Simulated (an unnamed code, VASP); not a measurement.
## RbCl in VASP and in the unnamed code

File INCAR:

```
  PREC = Accurate
  ENCUT = 400
  EDIFF = 1E-8
  ISMEAR = -1
  SIGMA = 0.02
  LREAL = F
  LASPH = T
  NELM = 120
  ALGO = Normal
  ISIF = 2
  LWAVE = F
  LCHARG = F
  GGA = PS
  LEFG = T
  NBANDS = 15
  GGA_COMPAT = F
```

File KPOINTS:

```
Automatic mesh
0
Gamma
  7 7 7
```

Contents of POSCAR:

```
RbCl
1.0
    0.0000000000      3.2848771563      3.2848771563
    3.2848771563      0.0000000000      3.2848771563
    3.2848771563      3.2848771563      0.0000000000
Rb Cl
1 1
Direct
    0.0000000000      0.0000000000      0.0000000000
    0.5000000000      0.5000000000      0.5000000000
```

Input for the unnamed code:

```yaml
crystal:
  lattice:
    - [0.0, 3.2848771563, 3.2848771563]
    - [3.2848771563, 0.0, 3.2848771563]
    - [3.2848771563, 3.2848771563, 0.0]
  atoms:
    - { symbol: Rb, position: [0.0, 0.0, 0.0] }
    - { symbol: Cl, position: [0.5, 0.5, 0.5] }
kpoints:
  mp_grid: { grid: [7, 7, 7] }
scf:
  occupations: { method: fermi_dirac, width: 0.02 }
hamiltonian:
  xc: pbesol
  pseudopotentials: { kind: paw }
output:
  forces: true
  stress: true
  eigenvalues: true
  efg: { contact_densities: true }
  write_density: true
  write_potential: true
  elf: true
  volumetric_format: npy
```

Change from the starting cell: volume scaled by 1.01, PAW files.

Alike in both runs: task electric field gradients; functional PBEsol; k mesh 7 × 7 × 7; occupations fermi-dirac, width 0.02 eV; no spin polarisation.

|  | VASP | unnamed code |
| --- | --- | --- |
| version | VASP 6.6.1 | unnamed code |
| potentials or method | VASP PAW PBE potentials, release 64 (Rb_sv, Cl) | PAW with the unnamed code's default frozen-core files, scalar-relativistic |
| plane-wave cutoff (eV) | 400 | 420 |
| valence electrons in the cell | 16 | 16 |

|  | VASP | unnamed code | unnamed code less VASP |
| --- | --- | --- | --- |
| gap on the k mesh at the Fermi level (eV) | 4.86 | 4.86 | +0.004 |
| pressure (GPa) | -0.2 | -0.2 | -0.02 |

VASP's potentials were made for PBE, not for PBEsol.

Cost of the runs:

|  | VASP | unnamed code |
| --- | --- | --- |
| wall time | not given | 2.9 s |
| run on | 1 core | 1 thread |
| processor | Intel Xeon 8259CL | Arm Neoverse V2 |
| launch command | `mpirun -np 1 vasp_std > vasp.out` | `dft run input.yaml --threads 1 --pin off --max-ram 3072MiB --backend cpu --events-out ev --progress --plain --runs-dir out` |

Each time is that of a single run on a host shared with other jobs, which can slow it. A run may also have computed things that aren't shown. The unnamed code was a development build.
